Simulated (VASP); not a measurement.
# Y2PbF2 (P4/mmm) in VASP: further runs

Y2PbF2 is run at these levels: PBE; tasks: single point, relaxation of cell and atoms.

Program: VASP 6.6.1. These are calculated values, not measurements. Logs are shortened: lines on timing, memory, paths and dates and some standing lists are left out, and cuts for length are marked.

### 1 The cell of the first run

It takes space group P4/mmm (No. 123, tetragonal). Conventional cell: a = 4.654 Å, b = 4.654 Å, c = 4.670 Å, α = 90.00°, β = 90.00°, γ = 90.00°. Within 3.4 Å of Y (site symmetry mmm) lie 4 F at 2.57 Å and 4 Y at 3.29 Å and 4 Pb at 3.30 Å. Within 4.3 Å of Pb (site symmetry 4/mmm) lie 8 Y at 3.30 Å and 8 F at 3.52 Å. F (site symmetry 4mm) has 2 F at 2.18 to 2.49 Å and 4 Y at 2.57 Å within 2.9 Å.

The cell was built from a structure type or drawn by symmetry, and may not be a known phase.

### 2 Single point, PBE

The input, INCAR:

```
ALGO = Normal
EDIFF = 1E-6
ENCUT = 520
GGA = PE
ISIF = 2
ISMEAR = 0
LASPH = True
LCHARG = False
LREAL = False
LWAVE = False
NBANDS = 33
NELM = 100
PREC = Accurate
SIGMA = 0.1
```

The input, KPOINTS:

```
k-points
0
Gamma
  4 4 4
```

The input, POSCAR:

```
Y2PbF2
1.0
    4.6537089250      0.0000000000      0.0000000000
    0.0000000000      4.6537089250      0.0000000000
    0.0000000000      0.0000000000      4.6704974119
Y Pb F
2 1 2
Direct
    0.5000000000      0.0000000000      0.5000000000
    0.0000000000      0.5000000000      0.5000000000
    0.0000000000      0.0000000000      0.0000000000
    0.5000000000      0.5000000000      0.7333152077
    0.5000000000      0.5000000000      0.2666847923
```

Potentials or basis: VASP PAW PBE potentials, release 64 (Y_sv, Pb_d, F).

Run with:

```sh
$ cat potpaw_PBE.64/Y_sv/POTCAR potpaw_PBE.64/Pb_d/POTCAR potpaw_PBE.64/F/POTCAR > POTCAR
$ mpirun -np 1 vasp_std > vasp.out
```

OUTCAR:

```text
EDIFF = 1E-6
   ENCUT = 520
   GGA = PE
   ISIF = 2
   ISMEAR = 0
   LASPH = True
   LREAL = False
   NELM = 100
   PREC = Accurate

 ion  position               nearest neighbor table
   1  0.500  0.000  0.500-   4 2.57   5 2.57   4 2.57   5 2.57   2 3.29   2 3.29   2 3.29   2 3.29
                             3 3.30   3 3.30   3 3.30   3 3.30
   2  0.000  0.500  0.500-   4 2.57   5 2.57   4 2.57   5 2.57   1 3.29   1 3.29   1 3.29   1 3.29
                             3 3.30   3 3.30   3 3.30   3 3.30
   3  0.000  0.000  0.000-   1 3.30   2 3.30   1 3.30   2 3.30   2 3.30   2 3.30   1 3.30   1 3.30

   4  0.500  0.500  0.733-   1 2.57   2 2.57   1 2.57   2 2.57
   5  0.500  0.500  0.267-   1 2.57   2 2.57   1 2.57   2 2.57

  LATTYP: Found a simple tetragonal cell.
 ALAT       =     4.6537089250
 C/A-ratio  =     1.0036075498

  Lattice vectors:

 A1 = (   4.6537089250,   0.0000000000,   0.0000000000)
 A2 = (   0.0000000000,   4.6537089250,   0.0000000000)
 A3 = (   0.0000000000,   0.0000000000,   4.6704974119)

Analysis of symmetry for initial positions (statically):
=====================================================================
 Subroutine PRICEL returns:
 Original cell was already a primitive cell.

 Routine SETGRP: Setting up the symmetry group for a
 simple tetragonal supercell.

 Subroutine GETGRP returns: Found 16 space group operations
 (whereof 16 operations were pure point group operations)
 out of a pool of 16 trial point group operations.

The static configuration has the point symmetry D_4h.

Analysis of symmetry for dynamics (positions and initial velocities):
=====================================================================
 Subroutine PRICEL returns:
 Original cell was already a primitive cell.

 Routine SETGRP: Setting up the symmetry group for a
 simple tetragonal supercell.

 Subroutine GETGRP returns: Found 16 space group operations
 (whereof 16 operations were pure point group operations)
 out of a pool of 16 trial point group operations.

The dynamic configuration has the point symmetry D_4h.

 Subroutine INISYM returns: Found 16 space group operations
 (whereof 16 operations are pure point group operations),
 and found     1 'primitive' translations

----------------------------------------------------------------------------------------

                                     Primitive cell

  volume of cell :     101.1490

  direct lattice vectors                    reciprocal lattice vectors
     4.653708925  0.000000000  0.000000000     0.214882369  0.000000000  0.000000000
     0.000000000  4.653708925  0.000000000     0.000000000  0.214882369  0.000000000
     0.000000000  0.000000000  4.670497412     0.000000000  0.000000000  0.214109957

  length of vectors
     4.653708925  4.653708925  4.670497412     0.214882369  0.214882369  0.214109957

  position of ions in fractional coordinates (direct lattice)
     0.500000000  0.000000000  0.500000000
     0.000000000  0.500000000  0.500000000
     0.000000000  0.000000000  0.000000000
     0.500000000  0.500000000  0.733315208
     0.500000000  0.500000000  0.266684792

  ion indices of the primitive-cell ions
   primitive index   ion index
                 1           1
                 2           2
                 3           3
                 4           4
                 5           5

----------------------------------------------------------------------------------------

 KPOINTS: k-points

Automatic generation of k-mesh.
 Grid dimensions read from file:
 generate k-points for:    4    4    4

 Generating k-lattice:

  Cartesian coordinates                     Fractional coordinates (reciprocal lattice)
     0.053720592  0.000000000  0.000000000     0.250000000  0.000000000  0.000000000
     0.000000000  0.053720592  0.000000000     0.000000000  0.250000000  0.000000000
     0.000000000  0.000000000  0.053527489     0.000000000  0.000000000  0.250000000

  Length of vectors
     0.053720592  0.053720592  0.053527489

  Shift w.r.t. Gamma in fractional coordinates (k-lattice)
     0.000000000  0.000000000  0.000000000

 Subroutine IBZKPT returns following result:
 ===========================================

 Found     18 irreducible k-points:

 Following reciprocal coordinates:
            Coordinates               Weight
  0.000000  0.000000  0.000000      1.000000
  0.250000  0.000000  0.000000      4.000000
  0.500000  0.000000  0.000000      2.000000
  0.250000  0.250000  0.000000      4.000000
  0.500000  0.250000  0.000000      4.000000
  0.500000  0.500000  0.000000      1.000000
[... 10 lines left out ...]
  0.500000  0.250000  0.500000      4.000000
  0.500000  0.500000  0.500000      1.000000
   k-points           NKPTS =     18   k-points in BZ     NKDIM =     18   number of bands    NBANDS=     33
   number of dos      NEDOS =    301   number of ions     NIONS =      5
   total plane-waves  NPLWV =  46656
   dimension x,y,z NGX =    36 NGY =   36 NGZ =   36
   dimension x,y,z NGXF=    72 NGYF=   72 NGZF=   72
   ions per type =               2   1   2
   NGX,Y,Z   is equivalent  to a cutoff of  12.86, 12.86, 12.81 a.u.
   NGXF,Y,Z  is equivalent  to a cutoff of  25.72, 25.72, 25.63 a.u.
 SYSTEM =  unknown system
   PREC   = accura    normal or accurate (medium, high low for compatibility)
   ISTART =      0    job   : 0-new  1-cont  2-samecut
   ICHARG =      2    charge: 1-file 2-atom 10-const
   ISPIN  =      1    spin polarized calculation?
   LNONCOLLINEAR =      F non collinear calculations
   LSORBIT =      F    spin-orbit coupling
   LASPH  =      T    aspherical Exc in radial PAW
   ENCUT  =  520.0 eV  38.22 Ry    6.18 a.u.   8.65  8.65  8.68*2*pi/ulx,y,z
   NELM   =    100;   NELMIN=  2; NELMDL= -5     # of ELM steps
   EDIFF  = 0.1E-05   stopping-criterion for ELM
   LREAL  =      F    real-space projection
[... 7 lines left out ...]
   TEBEG  =    0.0;   TEEND  =   0.0 temperature during run
   PSTRESS=    0.0 pullay stress
   NELECT =      50.0000    total number of electrons
   NUPDOWN=      -1.0000    fix difference up-down
   EMIN   =  10.00;   EMAX   =-10.00  energy-range for DOS
   EFERMI =   0.00;   METHOD = LEGACY
   ISMEAR =     0;   SIGMA  =   0.10  broadening in eV -4-tet -1-fermi 0-gaus
   EFERMI_NEDOS =   21; number of points for ismear=-14 and -15
   IALGO  =     38    algorithm
   IMIX   =      4    mixing-type and parameters
     AMIX     =   0.40;   BMIX     =  1.00
     AMIX_MAG =   1.60;   BMIX_MAG =  1.00
  volume/ion in A,a.u.               =      20.23       136.52
  Fermi-wavevector in a.u.,A,eV,Ry     =   1.294427  2.446113 22.797131  1.675542
  Thomas-Fermi vector in A             =   2.426011
   LORBIT       =      0    0 simple, 1 ext, 2 COOP (PROOUT), +10 PAW based schemes
   GGA     = PE    functional components
   LHFCALC =     F    Hartree Fock is set to
   AEXX    =    0.0000 exact exchange contribution
   IVDW    =     0    specifies the selected vdW correction
   LEPSILON=     F    determine dielectric tensor
   LRPA    =     F    only Hartree local field effects (RPA)
 non-spin polarized calculation
 Gauss-broadening in eV      SIGMA  =   0.10
  energy-cutoff  :      520.00
  volume of cell :      101.15
 maximum number of plane-waves:      2800
 NGX is ok and might be reduce to    36
   NGX = 17   NGY = 17   NGZ = 17

 number of electron      50.0000001 magnetization

 Free energy of the ion-electron system (eV)
  ---------------------------------------------------
  ext. energy  EPLUGINS =         0.00000000
  ---------------------------------------------------
  free energy    TOTEN  =       -29.01725918 eV

  energy without entropy =      -29.00862192  energy(sigma->0) =      -29.01294055

 E-fermi :   4.6177     XC(G=0): -10.1879

 val. band max:        4.5255647344   @ k =   0.2500   0.2500   0.0000
 cond. band min:       4.6465418572   @ k =   0.2500   0.2500   0.5000
 fundamental gap:      0.1209771228
 Fermi energy:         4.6176855879

 k-point     1 :       0.0000    0.0000    0.0000
  band No.  band energies     occupation
      1     -38.6260      2.00000
      2     -38.5027      2.00000
      3     -19.6357      2.00000
      4     -19.1572      2.00000
      5     -18.8780      2.00000
      6     -18.8780      2.00000
[... 25 lines left out ...]
     32       8.3601      0.00000
     33       9.2764      0.00000

 k-point     2 :       0.2500    0.0000    0.0000
  band No.  band energies     occupation
      1     -38.6076      2.00000
      2     -38.5203      2.00000
      3     -19.9204      2.00000
      4     -19.0773      2.00000
      5     -18.8010      2.00000
      6     -18.6515      2.00000
[... 25 lines left out ...]
     32       8.5530      0.00000
     33       9.0108      0.00000

 k-point     3 :       0.5000    0.0000    0.0000
  band No.  band energies     occupation
      1     -38.5641      2.00000
      2     -38.5629      2.00000
      3     -20.1094      2.00000
      4     -18.9736      2.00000
      5     -18.6509      2.00000
      6     -18.5774      2.00000
[... 25 lines left out ...]
     32       8.1297      0.00000
     33       8.3667      0.00000

 k-point     4 :       0.2500    0.2500    0.0000
  band No.  band energies     occupation
      1     -38.5942      2.00000
      2     -38.5325      2.00000
      3     -20.1526      2.00000
      4     -18.9880      2.00000
      5     -18.7607      2.00000
      6     -18.5729      2.00000
[... 457 lines left out ...]
     32       8.6037      0.00000
     33       9.0404      0.00000

 k-point    17 :       0.5000    0.2500    0.5000
  band No.  band energies     occupation
      1     -38.5627      2.00000
      2     -38.5620      2.00000
      3     -20.2081      2.00000
      4     -19.0339      2.00000
      5     -18.8098      2.00000
      6     -18.5119      2.00000
[... 25 lines left out ...]
     32       8.4177      0.00000
     33       8.5938      0.00000

 k-point    18 :       0.5000    0.5000    0.5000
  band No.  band energies     occupation
      1     -38.5617      2.00000
      2     -38.5617      2.00000
      3     -20.3852      2.00000
      4     -18.9120      2.00000
      5     -18.8761      2.00000
      6     -18.5075      2.00000
[... 25 lines left out ...]
     32       8.4011      0.00000
     33       8.5604      0.00000

------------------------ aborting loop because EDIFF is reached ----------------------------------------

  FORCE on cell =-STRESS in cart. coord.  units (eV):
  Direction    XX          YY          ZZ          XY          YZ          ZX
  --------------------------------------------------------------------------------------
  -------------------------------------------------------------------------------------
  Total       -0.0348328     -0.0348328     -0.0938964      0.0000000      0.0000000      0.0000000
  in kB       -0.5517440     -0.5517440     -1.4872979      0.0000000      0.0000000      0.0000000
  external PRESSURE =      -0.8635953 kB  Pullay stress =       0.0000000 kB

 VOLUME and BASIS-vectors are now :
 -----------------------------------------------------------------------------
  energy-cutoff  :      520.00
  volume of cell :      101.15
      direct lattice vectors                 reciprocal lattice vectors
     4.653708925  0.000000000  0.000000000     0.214882369  0.000000000  0.000000000
     0.000000000  4.653708925  0.000000000     0.000000000  0.214882369  0.000000000
     0.000000000  0.000000000  4.670497412     0.000000000  0.000000000  0.214109957

 POSITION                                       TOTAL-FORCE (eV/Angst)
 -----------------------------------------------------------------------------------
      2.32685      0.00000      2.33525        -0.000000     -0.000000      0.000000
      0.00000      2.32685      2.33525        -0.000000     -0.000000      0.000000
      0.00000      0.00000      0.00000        -0.000000     -0.000000      0.000000
      2.32685      2.32685      3.42495        -0.000000     -0.000000     -0.008365
      2.32685      2.32685      1.24555         0.000000      0.000000      0.008365
 -----------------------------------------------------------------------------------
    total drift:                                0.000000      0.000000      0.000000

  FREE ENERGIE OF THE ION-ELECTRON SYSTEM (eV)
  ---------------------------------------------------
  free  energy   TOTEN  =       -29.0172591843 eV

  energy  without entropy=      -29.0086219231  energy(sigma->0) =      -29.01294055
```

Run time: 50 s. Hardware: 1 thread of Intel Xeon Platinum 8488C (Sapphire Rapids), shared host; peak memory 0.25 GiB.

Results:

* Free energy: -29.0173 eV
* Pressure: -0.1 GPa
* Largest force: 0.008 eV/Å
* Band gap on the k mesh: zero (bands 25 and 26 overlap by 0.84 eV)

Forces in eV/Å, atoms in the order of the input:
```
Y    0.000  0.000  0.000
Y    0.000  0.000  0.000
Pb   0.000  0.000  0.000
F    0.000  0.000 -0.008
F    0.000  0.000  0.008
```

Stress tensor (GPa, compression positive):
```
-0.06  0.00  0.00
 0.00 -0.06  0.00
 0.00  0.00 -0.15
```

Caveat: spin-orbit coupling is left out, which moves the levels of the heavy elements.

### 3 Relaxation of cell and atoms, PBE

This run uses another cell than the first one, of 20.06 Å³/atom.

The input, INCAR:

```
  ALGO = Fast
  EDIFF = 1E-6
  EDIFFG = -0.04
  ENCUT = 600
  GGA = PE
  IBRION = 2
  ISIF = 3
  ISMEAR = 0
  LASPH = True
  LCHARG = False
  LREAL = False
  LWAVE = False
  NELM = 100
  NSW = 90
  PREC = Accurate
  SIGMA = 0.1
```

KPOINTS is that of step 2.

The input, POSCAR:

```
Y2PbF2
1.0
    4.2108051100      0.0000000000      0.0000000000
    0.0000000000      4.2108051100      0.0000000000
    0.0000000000      0.0000000000      5.6581138500
Y Pb F
2 1 2
Direct
    0.5000000000      0.0000000000      0.5000000000
    0.0000000000      0.5000000000      0.5000000000
    0.0000000000      0.0000000000      0.0000000000
    0.5000000000      0.5000000000      0.7053193400
    0.5000000000      0.5000000000      0.2946806600
```

Potentials or basis: VASP PAW PBE potentials, release 64 (Y_sv, Pb_d, F).

Run with:

```sh
$ cat potpaw_PBE.64/Y_sv/POTCAR potpaw_PBE.64/Pb_d/POTCAR potpaw_PBE.64/F/POTCAR > POTCAR
$ mpirun -np 1 vasp_std > vasp.out
```

OUTCAR:

```text
EDIFF = 1E-6
   EDIFFG = -0.04
   ENCUT = 600
   GGA = PE
   IBRION = 2
   ISIF = 3
   ISMEAR = 0
   LASPH = True
   LREAL = False
   NELM = 100
   NSW = 90
   PREC = Accurate

 ion  position               nearest neighbor table
   1  0.500  0.000  0.500-   4 2.40   5 2.40   4 2.40   5 2.40   2 2.98   2 2.98   2 2.98   2 2.98
                             3 3.53   3 3.53   3 3.53   3 3.53
   2  0.000  0.500  0.500-   4 2.40   5 2.40   4 2.40   5 2.40   1 2.98   1 2.98   1 2.98   1 2.98
                             3 3.53   3 3.53   3 3.53   3 3.53
   3  0.000  0.000  0.000-   1 3.53   2 3.53   1 3.53   2 3.53   2 3.53   2 3.53   1 3.53   1 3.53

   4  0.500  0.500  0.705-   1 2.40   2 2.40   1 2.40   2 2.40
   5  0.500  0.500  0.295-   1 2.40   2 2.40   1 2.40   2 2.40

  LATTYP: Found a simple tetragonal cell.
 ALAT       =     4.2108051100
 C/A-ratio  =     1.3437130673

[... 190 lines left out ...]
  Total        5.7967202      5.7967202     -2.6390975      0.0000000      0.0000000     -0.0000000
  in kB       92.5744107     92.5744107    -42.1467458      0.0000000      0.0000000     -0.0000000
  external PRESSURE =      47.6673585 kB  Pullay stress =       0.0000000 kB
[... 1303 lines left out ...]
     29       6.6321      0.00000
     30       6.7372      0.00000

[... ionic steps 4 to 10 ...]

--------------------------------------- Ionic step       11  -------------------------------------------

 number of electron      50.0000008 magnetization

------------------------ aborting loop because EDIFF is reached ----------------------------------------
[... 73 lines left out ...]
--------------------------------------- Ionic step       13  -------------------------------------------

 number of electron      50.0000004 magnetization

 Free energy of the ion-electron system (eV)
  ---------------------------------------------------
  ext. energy  EPLUGINS =         0.00000000
  ---------------------------------------------------
  free energy    TOTEN  =       -29.01768864 eV

  energy without entropy =      -29.00915226  energy(sigma->0) =      -29.01342045

 E-fermi :   4.6138     XC(G=0): -10.1846

 val. band max:        4.5170836237   @ k =   0.2500   0.2500   0.0000
 cond. band min:       4.6458379927   @ k =   0.2500   0.2500   0.5000
 fundamental gap:      0.1287543690
 Fermi energy:         4.6138351849
[... 624 lines left out ...]
  FREE ENERGIE OF THE ION-ELECTRON SYSTEM (eV)
  ---------------------------------------------------
  free  energy   TOTEN  =       -29.0176886423 eV

  energy  without entropy=      -29.0091522639  energy(sigma->0) =      -29.01342045

 reached required accuracy - stopping structural energy minimisation
```

CONTCAR:

```text
Y2PbF2
   1.00000000000000
     4.6512054925986481    0.0000000000000000   -0.0000000000000000
     0.0000000000000000    4.6512054925986481    0.0000000000000000
    -0.0000000000000000   -0.0000000000000000    4.6782657884842997
  Y               Pb              F
     2     1     2
Direct
     0.5000000000000000    0.0000000000000000    0.5000000000000000
     1.0000000000000000    0.5000000000000000    0.5000000000000000
     1.0000000000000000    0.0000000000000000    0.0000000000000000
     0.5000000000000000    0.5000000000000000    0.7326513707760118
     0.5000000000000000    0.5000000000000000    0.2673486292239883

  0.00000000E+00  0.00000000E+00  0.00000000E+00
  0.00000000E+00  0.00000000E+00  0.00000000E+00
  0.00000000E+00  0.00000000E+00  0.00000000E+00
  0.00000000E+00  0.00000000E+00  0.00000000E+00
  0.00000000E+00  0.00000000E+00  0.00000000E+00
```

Run time: 17 min. Hardware: 1 thread of Intel Xeon Platinum 8488C (Sapphire Rapids), shared host; peak memory 0.35 GiB.

Results:

```
Free energy                           : -29.0177 eV
Relaxed volume                        : 20.24 Å³/atom
Relaxed cell                          : a = 4.651 Å, b = 4.651 Å, c = 4.678 Å, α = 90.00°, β = 90.00°, γ = 90.00°
Space group after relaxing (to 0.1 Å) : P4/mmm (No. 123)
Energy gained by relaxing             : 175.5 meV/atom
Ionic steps                           : 13
Pressure after relaxing               : -0.1 GPa
Largest force after relaxing          : 0.034 eV/Å
Band gap on the k mesh                : zero (bands 25 and 26 overlap by 0.83 eV)
```

Forces in eV/Å, atoms in the order of the input:
```
Y    0.000  0.000  0.000
Y    0.000  0.000  0.000
Pb   0.000  0.000  0.000
F    0.000  0.000  0.034
F    0.000  0.000 -0.034
```

The path:
```csv
step,energy change (eV),largest force (eV/Å),pressure (GPa),volume (Å³)
1,0.0000,0.2796,4.77,100.32
2,-0.4315,0.0339,-1.25,109.01
3,-0.4591,0.2377,-2.80,112.17
4,-0.5857,0.9909,-1.31,108.04
5,-0.6195,1.6200,-0.04,105.29
6,-0.7176,1.2958,0.25,103.49
7,-0.8529,0.3715,2.34,97.99
8,-0.8546,0.4834,2.05,98.52
9,-0.8764,0.0476,0.25,100.69
10,-0.8767,0.0021,0.08,100.93
11,-0.8767,0.0065,0.02,100.98
12,-0.8772,0.0103,-0.03,101.08
13,-0.8775,0.0337,-0.11,101.21
```

Final structure:
```
Y Pb F
1.0
     4.65121    0.00000    0.00000
     0.00000    4.65121    0.00000
     0.00000    0.00000    4.67827
Y Pb F
2 1 2
Direct
  0.50000 0.00000 0.50000
  0.00000 0.50000 0.50000
  0.00000 0.00000 0.00000
  0.50000 0.50000 0.73265
  0.50000 0.50000 0.26735
```

Caveat: the k points lie up to 0.34 Å⁻¹ apart in the final cell, too coarse for converged energies and pressures of a metal; a cell axis changed by over 15 % at a fixed basis, so the end point is rough; spin-orbit coupling is left out, which moves the levels of the heavy elements.
